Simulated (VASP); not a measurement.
# Be3CdO4 (Pmn2_1) in VASP: single point with PBE

Aim: the single point of Be3CdO4 with PBE.

Everything below comes from runs of VASP 6.6.1. Logs are shortened: lines on timing, memory, paths and dates and some standing lists are left out, and cuts for length are marked.

## 1. The cell of the first run

The structure is orthorhombic, space group Pmn2_1 (No. 31). The conventional cell has a = 5.972 Å, b = 5.090 Å, c = 4.723 Å, α = 90.00°, β = 90.00°, γ = 90.00°. Be (site symmetry 1) has 4 O at 1.64 to 1.88 Å within 2.2 Å. Be (site symmetry m) has 4 O at 1.65 to 1.78 Å within 2.2 Å. Cd (site symmetry m) has 8 O at 2.17 to 3.19 Å and 12 Be at 2.91 to 3.01 Å within 3.2 Å. Within 2.2 Å of O (site symmetry 1) lie 3 Be at 1.64 to 1.65 Å and 1 Cd at 2.17 Å. Within 2.2 Å of O (site symmetry m) lie 3 Be at 1.68 to 1.70 Å and 1 Cd at 2.17 Å. O (site symmetry m) has 3 Be at 1.78 to 1.88 Å and 1 Cd at 2.17 Å within 2.4 Å.

## 2. Single point, PBE

INCAR

```
ALGO     = Normal         # electronic algorithm
EDIFF    = 1E-6           # SCF threshold, eV
ENCUT    = 600            # plane-wave cutoff, eV
GGA      = PE             # functional
GGA_COMPAT= F            
ISIF     = 2              # what is computed and relaxed
ISMEAR   = 0              # smearing method
LASPH    = T              # aspherical terms in the spheres
LCHARG   = F              # write CHGCAR
LREAL    = F              # projectors in reciprocal space
LWAVE    = F              # write WAVECAR
NBANDS   = 56             # bands
NELM     = 120            # most SCF steps
PREC     = Accurate       # precision mode
SIGMA    = 0.15           # smearing width, eV
```

KPOINTS

```
k-points
0
Gamma
  2 2 3
```

POSCAR

```
Be3CdO4
1.0
    5.9719319187      0.0000000000      0.0000000000
    0.0000000000      5.0902161063      0.0000000000
    0.0000000000      0.0000000000      4.7230713340
Be Cd O
6 2 8
Direct
    0.2561379481      0.6505949474      0.5039596998
    0.7438620519      0.6505949474      0.5039596998
    0.0000000000      0.2068854987      0.5020001248
    0.7561379481      0.3494050526      0.0039596998
    0.2438620519      0.3494050526      0.0039596998
    0.5000000000      0.7931145013      0.0020001248
    0.5000000000      0.1563317111      0.5000312969
    0.0000000000      0.8436682889      0.0000312969
    0.2075007275      0.3667992643      0.3506807400
    0.7924992725      0.3667992643      0.3506807400
    0.5000000000      0.7516428053      0.3538619353
    0.0000000000      0.8597046846      0.4598257634
    0.7075007275      0.6332007357      0.8506807400
    0.2924992725      0.6332007357      0.8506807400
    0.0000000000      0.2483571947      0.8538619353
    0.5000000000      0.1402953154      0.9598257634
```

Potentials or basis: VASP PAW PBE potentials, release 64 (Be, Cd, O).

Command:

```sh
$ cat potpaw_PBE.64/Be/POTCAR potpaw_PBE.64/Cd/POTCAR potpaw_PBE.64/O/POTCAR > POTCAR
$ mpirun -np 1 vasp_std > vasp.out
```

OUTCAR:

```text
EDIFF = 1E-6
   ENCUT = 600
   GGA = PE
   ISIF = 2
   ISMEAR = 0
   LASPH = T
   LREAL = F
   NELM = 120
   PREC = Accurate

 ion  position               nearest neighbor table
   1  0.256  0.651  0.504-   9 1.64  14 1.65  11 1.70  12 1.88   7 2.91   7 2.96   8 2.97   8 3.00

   2  0.744  0.651  0.504-  10 1.64  13 1.65  11 1.70  12 1.88   7 2.91   7 2.96   8 2.97   8 3.00

   3  0.000  0.207  0.502-   9 1.65  10 1.65  15 1.68  12 1.78   8 2.99   7 3.00   7 3.00   8 3.01

   4  0.756  0.349  0.004-  13 1.64  10 1.65  15 1.70  16 1.88   8 2.91   8 2.96   7 2.97   7 3.00

   5  0.244  0.349  0.004-  14 1.64   9 1.65  15 1.70  16 1.88   8 2.91   8 2.96   7 2.97   7 3.00

   6  0.500  0.793  0.002-  13 1.65  14 1.65  11 1.68  16 1.78   7 2.99   8 3.00   8 3.00   7 3.01

   7  0.500  0.156  0.500-   9 2.17  10 2.17  11 2.17  16 2.17  16 2.55   2 2.91   1 2.91   1 2.96
                             2 2.96   5 2.97   4 2.97   6 2.99   4 3.00   5 3.00   3 3.00   3 3.00
   8  0.000  0.844  0.000-  13 2.17  14 2.17  15 2.17  12 2.17  12 2.55   5 2.91   4 2.91   5 2.96
                             4 2.96   2 2.97   1 2.97   3 2.99   1 3.00   2 3.00   6 3.00   6 3.00
   9  0.208  0.367  0.351-   1 1.64   3 1.65   5 1.65   7 2.17
  10  0.792  0.367  0.351-   2 1.64   3 1.65   4 1.65   7 2.17
  11  0.500  0.752  0.354-   6 1.68   2 1.70   1 1.70   7 2.17
  12  0.000  0.860  0.460-   3 1.78   2 1.88   1 1.88   8 2.17   8 2.55
  13  0.708  0.633  0.851-   4 1.64   6 1.65   2 1.65   8 2.17
  14  0.292  0.633  0.851-   5 1.64   6 1.65   1 1.65   8 2.17
  15  0.000  0.248  0.854-   3 1.68   4 1.70   5 1.70   8 2.17
  16  0.500  0.140  0.960-   6 1.78   5 1.88   4 1.88   7 2.17   7 2.55

  LATTYP: Found a simple orthorhombic cell.
 ALAT       =     4.7230713340
 B/A-ratio  =     1.0777343272
 C/A-ratio  =     1.2644170491

  Lattice vectors:

 A1 = (   0.0000000000,   0.0000000000,  -4.7230713340)
 A2 = (   0.0000000000,   5.0902161063,   0.0000000000)
 A3 = (   5.9719319187,   0.0000000000,   0.0000000000)

Analysis of symmetry for initial positions (statically):
=====================================================================
 Subroutine PRICEL returns:
 Original cell was already a primitive cell.

 Routine SETGRP: Setting up the symmetry group for a
 simple orthorhombic supercell.

 Subroutine GETGRP returns: Found  4 space group operations
 (whereof  2 operations were pure point group operations)
 out of a pool of  8 trial point group operations.

The static configuration has the point symmetry C_1h.
 The point group associated with its full space group is C_2v.

Analysis of symmetry for dynamics (positions and initial velocities):
=====================================================================
 Subroutine PRICEL returns:
 Original cell was already a primitive cell.

 Routine SETGRP: Setting up the symmetry group for a
 simple orthorhombic supercell.

 Subroutine GETGRP returns: Found  4 space group operations
 (whereof  2 operations were pure point group operations)
 out of a pool of  8 trial point group operations.

The dynamic configuration has the point symmetry C_1h.
 The point group associated with its full space group is C_2v.

 Subroutine INISYM returns: Found  4 space group operations
 (whereof  2 operations are pure point group operations),
 and found     1 'primitive' translations

----------------------------------------------------------------------------------------

                                     Primitive cell

  volume of cell :     143.5739

  direct lattice vectors                    reciprocal lattice vectors
     5.971931919  0.000000000  0.000000000     0.167450000  0.000000000  0.000000000
     0.000000000  5.090216106  0.000000000     0.000000000  0.196455313  0.000000000
     0.000000000  0.000000000  4.723071334     0.000000000  0.000000000  0.211726635

  length of vectors
     5.971931919  5.090216106  4.723071334     0.167450000  0.196455313  0.211726635

  position of ions in fractional coordinates (direct lattice)
     0.256137948  0.650594947  0.503959700
     0.743862052  0.650594947  0.503959700
     0.000000000  0.206885499  0.502000125
     0.756137948  0.349405053  0.003959700
     0.243862052  0.349405053  0.003959700
     0.500000000  0.793114501  0.002000125
[... 8 lines left out ...]
     0.000000000  0.248357195  0.853861935
     0.500000000  0.140295315  0.959825763

  ion indices of the primitive-cell ions
   primitive index   ion index
                 1           1
                 2           2
                 3           3
                 4           4
                 5           5
                 6           6
[... 8 lines left out ...]
                15          15
                16          16

----------------------------------------------------------------------------------------

 KPOINTS: k-points

Automatic generation of k-mesh.
 Grid dimensions read from file:
 generate k-points for:    2    2    3

 Generating k-lattice:

  Cartesian coordinates                     Fractional coordinates (reciprocal lattice)
     0.083725000  0.000000000  0.000000000     0.500000000  0.000000000  0.000000000
     0.000000000  0.098227657  0.000000000     0.000000000  0.500000000  0.000000000
     0.000000000  0.000000000  0.070575545     0.000000000  0.000000000  0.333333333

  Length of vectors
     0.083725000  0.098227657  0.070575545

  Shift w.r.t. Gamma in fractional coordinates (k-lattice)
     0.000000000  0.000000000  0.000000000

 Subroutine IBZKPT returns following result:
 ===========================================

 Found      8 irreducible k-points:

 Following reciprocal coordinates:
            Coordinates               Weight
  0.000000  0.000000  0.000000      1.000000
  0.500000  0.000000  0.000000      1.000000
  0.000000  0.500000  0.000000      1.000000
  0.500000  0.500000  0.000000      1.000000
  0.000000  0.000000  0.333333      2.000000
  0.500000  0.000000  0.333333      2.000000
  0.000000  0.500000  0.333333      2.000000
  0.500000  0.500000  0.333333      2.000000
   k-points           NKPTS =      8   k-points in BZ     NKDIM =      8   number of bands    NBANDS=     56
   number of dos      NEDOS =    301   number of ions     NIONS =     16
   total plane-waves  NPLWV =  80640
   dimension x,y,z NGX =    48 NGY =   42 NGZ =   40
   dimension x,y,z NGXF=    96 NGYF=   84 NGZF=   80
   ions per type =               6   2   8
   NGX,Y,Z   is equivalent  to a cutoff of  13.36, 13.72, 14.08 a.u.
   NGXF,Y,Z  is equivalent  to a cutoff of  26.72, 27.43, 28.16 a.u.
 SYSTEM =  unknown system
   PREC   = accura    normal or accurate (medium, high low for compatibility)
   ISTART =      0    job   : 0-new  1-cont  2-samecut
   ICHARG =      2    charge: 1-file 2-atom 10-const
   ISPIN  =      1    spin polarized calculation?
   LNONCOLLINEAR =      F non collinear calculations
   LSORBIT =      F    spin-orbit coupling
   LASPH  =      T    aspherical Exc in radial PAW
   ENCUT  =  600.0 eV  44.10 Ry    6.64 a.u.  11.93 10.17  9.43*2*pi/ulx,y,z
   NELM   =    120;   NELMIN=  2; NELMDL= -5     # of ELM steps
   EDIFF  = 0.1E-05   stopping-criterion for ELM
   LREAL  =      F    real-space projection
   EDIFFG = 0.1E-04   stopping-criterion for IOM
   NSW    =      0    number of steps for IOM
   IBRION =     -1    ionic relax: 0-MD 1-quasi-New 2-CG
   NFREE  =      0    steps in history (QN), initial steepest desc. (CG)
   ISIF   =      2    stress and relaxation
   ISYM   =      2    0-nonsym 1-usesym 2-fastsym
   POTIM  = 0.5000    time-step for ionic-motion
   TEBEG  =    0.0;   TEEND  =   0.0 temperature during run
   PSTRESS=    0.0 pullay stress
   NELECT =      84.0000    total number of electrons
   NUPDOWN=      -1.0000    fix difference up-down
   EMIN   =  10.00;   EMAX   =-10.00  energy-range for DOS
   EFERMI =   0.00;   METHOD = LEGACY
   ISMEAR =     0;   SIGMA  =   0.15  broadening in eV -4-tet -1-fermi 0-gaus
   EFERMI_NEDOS =   21; number of points for ismear=-14 and -15
   IALGO  =     38    algorithm
   IMIX   =      4    mixing-type and parameters
     AMIX     =   0.40;   BMIX     =  1.00
     AMIX_MAG =   1.60;   BMIX_MAG =  1.00
  volume/ion in A,a.u.               =       8.97        60.56
  Fermi-wavevector in a.u.,A,eV,Ry     =   1.369229  2.587468 25.508038  1.874788
  Thomas-Fermi vector in A             =   2.495123
   LORBIT       =      0    0 simple, 1 ext, 2 COOP (PROOUT), +10 PAW based schemes
   GGA     = PE    functional components
   LHFCALC =     F    Hartree Fock is set to
   AEXX    =    0.0000 exact exchange contribution
   IVDW    =     0    specifies the selected vdW correction
   LEPSILON=     F    determine dielectric tensor
   LRPA    =     F    only Hartree local field effects (RPA)
 non-spin polarized calculation
 Gauss-broadening in eV      SIGMA  =   0.15
  energy-cutoff  :      600.00
  volume of cell :      143.57
 maximum number of plane-waves:      4824
 NGX is ok and might be reduce to    48

 number of electron      83.9999995 magnetization

 Free energy of the ion-electron system (eV)
  ---------------------------------------------------
  ext. energy  EPLUGINS =         0.00000000
  ---------------------------------------------------
  free energy    TOTEN  =       -98.67310039 eV

  energy without entropy =      -98.67310039  energy(sigma->0) =      -98.67310039

 E-fermi :   3.3481     XC(G=0): -11.0696

 val. band max:        2.5969859243   @ k =   0.5000   0.0000   0.3333
 cond. band min:       5.5818933893   @ k =   0.0000   0.0000   0.0000
 fundamental gap:      2.9849074650
 Fermi energy:         3.3480520997

 k-point     1 :       0.0000    0.0000    0.0000
  band No.  band energies     occupation
      1     -15.6719      2.00000
      2     -14.6501      2.00000
      3     -14.5305      2.00000
      4     -14.3612      2.00000
      5     -14.0228      2.00000
      6     -13.9573      2.00000
[... 46 lines left out ...]
     53      14.4039      0.00000
     54      14.5291      0.00000
[... 397 lines left out ...]
     53      13.5193      0.00000
     54      13.5193      0.00000
 [bands above 54 left out]

------------------------ aborting loop because EDIFF is reached ----------------------------------------

  FORCE on cell =-STRESS in cart. coord.  units (eV):
  Direction    XX          YY          ZZ          XY          YZ          ZX
  --------------------------------------------------------------------------------------
  -------------------------------------------------------------------------------------
  Total        0.2511725      0.1479169      0.3432802      0.0000000      0.0000000      0.0000000
  in kB        2.8028967      1.6506420      3.8307491      0.0000000      0.0000000      0.0000000
  external PRESSURE =       2.7614292 kB  Pullay stress =       0.0000000 kB

 VOLUME and BASIS-vectors are now :
 -----------------------------------------------------------------------------
  energy-cutoff  :      600.00
  volume of cell :      143.57
      direct lattice vectors                 reciprocal lattice vectors
     5.971931919  0.000000000  0.000000000     0.167450000  0.000000000  0.000000000
     0.000000000  5.090216106  0.000000000     0.000000000  0.196455313  0.000000000
     0.000000000  0.000000000  4.723071334     0.000000000  0.000000000  0.211726635

 POSITION                                       TOTAL-FORCE (eV/Angst)
 -----------------------------------------------------------------------------------
      1.52964      3.31167      2.38024        -0.003256      0.011071      0.007373
      4.44229      3.31167      2.38024         0.003256      0.011071      0.007373
      0.00000      1.05309      2.37098         0.000000     -0.006855      0.001627
      4.51560      1.77855      0.01870        -0.003256     -0.011071      0.007373
      1.45633      1.77855      0.01870         0.003256     -0.011071      0.007373
      2.98597      4.03712      0.00945         0.000000      0.006855      0.001627
[... 8 lines left out ...]
      0.00000      1.26419      4.03285         0.000000      0.056792     -0.035950
      2.98597      0.71413      4.53333         0.000000     -0.011612      0.067008
 -----------------------------------------------------------------------------------
    total drift:                                0.000000      0.000000     -0.000763

  FREE ENERGIE OF THE ION-ELECTRON SYSTEM (eV)
  ---------------------------------------------------
  free  energy   TOTEN  =       -98.6731003909 eV

  energy  without entropy=      -98.6731003909  energy(sigma->0) =      -98.67310039
```

It took 91 s on 1 thread of Intel Xeon 8481C, shared host; peak memory 0.3 GiB.

Results:

- Free energy: -98.6731 eV
- Pressure: 0.3 GPa
- Largest force: 0.080 eV/Å
- Band gap on the k mesh: 2.98 eV (least direct gap 3.02 eV)

Forces on the atoms (eV/Å):
```
Be  -0.003  0.011  0.007
Be   0.003  0.011  0.007
Be   0.000 -0.007  0.002
Be  -0.003 -0.011  0.007
Be   0.003 -0.011  0.007
Be   0.000  0.007  0.002
Cd   0.000 -0.021  0.009
Cd   0.000  0.021  0.009
O   -0.067  0.033 -0.028
O    0.067  0.033 -0.028
O    0.000 -0.057 -0.036
O    0.000  0.012  0.067
O   -0.067 -0.033 -0.028
O    0.067 -0.033 -0.028
O    0.000  0.057 -0.036
O    0.000 -0.012  0.067
```

Stress tensor (GPa, compression positive):
```
0.28 0.00 0.00
0.00 0.17 0.00
0.00 0.00 0.38
```

Levels at points of the mesh, in eV from the valence-band top:
```
           k point  band 38  band 39  band 40  band 41  band 42  band 43  band 44  band 45  band 46  band 47
(0.00, 0.00, 0.00)    -0.90    -0.59    -0.42    -0.07    -0.04     2.98     5.83     7.93     7.95     8.22
(0.50, 0.00, 0.00)    -1.07    -0.87    -0.87    -0.64    -0.64     4.70     4.70     8.11     8.11     9.01
(0.00, 0.50, 0.00)    -0.97    -0.71    -0.57    -0.15    -0.05     4.64     5.16     7.74     7.90     8.38
(0.50, 0.50, 0.00)    -1.23    -1.00    -1.00    -0.16    -0.16     5.31     5.31     7.32     7.32     9.06
```

Caveat: the k points lie up to 0.62 Å⁻¹ apart. A k mesh can miss the band edges.
